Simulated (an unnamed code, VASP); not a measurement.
**Pt in VASP and in the unnamed code**

The input INCAR:

```
SYSTEM = Pt
PREC     = Accurate       ! precision mode
ENCUT    = 600            ! plane-wave cutoff, eV
EDIFF    = 1E-7           ! SCF threshold, eV
ISMEAR   = 0              ! smearing method
SIGMA    = 0.1            ! smearing width, eV
LREAL    = .FALSE.        ! projectors in reciprocal space
LASPH    = .TRUE.         ! aspherical terms in the spheres
NELM     = 60             ! most SCF steps
ALGO     = Fast           ! electronic algorithm
ISIF     = 3              ! what is computed and relaxed
LWAVE    = .FALSE.        ! write WAVECAR
LCHARG   = .FALSE.        ! write CHGCAR
GGA      = PS             ! functional
IBRION   = 2              ! ionic algorithm
NSW      = 100            ! ionic steps
EDIFFG   = -0.01          ! ionic threshold
```

Contents of KPOINTS:

```
Automatic mesh
0
G
  12 12 10
  0 0 0
```

Contents of POSCAR:

```
Pt
1.0
    4.2994173045      0.0000000000      0.0000000000
   -2.1497086523      3.7234046072      0.0000000000
    0.0000000000      0.0000000000      4.9591266971
Pt
4
Direct
    0.0000000000      0.0000000000      0.2500000000
    0.0000000000      0.0000000000      0.7500000000
    0.3333333333      0.6666666667      0.7500000000
    0.6666666667      0.3333333333      0.2500000000
```

Input for the unnamed code:

```yaml
crystal:
  lattice:
    - [4.2994173045, 0.0, 0.0]
    - [-2.1497086523, 3.7234046072, 0.0]
    - [0.0, 0.0, 4.9591266971]
  atoms:
    - { symbol: Pt, position: [0.0, 0.0, 0.25] }
    - { symbol: Pt, position: [0.0, 0.0, 0.75] }
    - { symbol: Pt, position: [0.3333333333, 0.6666666667, 0.75] }
    - { symbol: Pt, position: [0.6666666667, 0.3333333333, 0.25] }
basis:
  ecutwfc: 420
kpoints:
  mp_grid: { grid: [12, 12, 10] }
hamiltonian:
  xc: pbesol
scf:
  occupations: { method: gaussian, width: 0.1 }
output:
  forces: true
  stress: true
  eigenvalues: true
relax:
  adjacent_minimum: "off"
  f_tol: 0.01
  max_steps: 80
  cell: { stress_tol: 0.05 }
```

Alike in both runs: task relaxation of cell and atoms; functional PBEsol; k mesh 12 × 12 × 10; occupations gaussian, width 0.1 eV; no spin polarisation.

|  | VASP | unnamed code |
| --- | --- | --- |
| version | VASP 6.6.1 | unnamed code |
| potentials or method | VASP PAW PBE potentials, release 64 (Pt) | scalar-relativistic, plane waves, PAW |
| plane-wave cutoff (eV) | 600 | 420 |
| valence electrons in the cell | 40 | 72 |

VASP gave:

* gap on the k mesh at the Fermi level, each at its own relaxed structure (eV): none
* relaxed volume (Å³/atom): 19.83
* relaxed length of the cell vector where the two differ most in proportion (Å): 4.298

**Question.** Estimate the unnamed code's values.

**Answer.** gap on the k mesh at the Fermi level, each at its own relaxed structure (eV): none; relaxed volume (Å³/atom): 19.87; relaxed length of the cell vector where the two differ most in proportion (Å): 4.301.

VASP's potentials were made for PBE, not for PBEsol. A gap of «none» marks a metal or a gap that the smearing closes. VASP's potentials hold 40 valence electrons a cell and the unnamed code's 72, so a difference there can come from the potentials and not from the codes.

Spin-orbit coupling is off throughout.
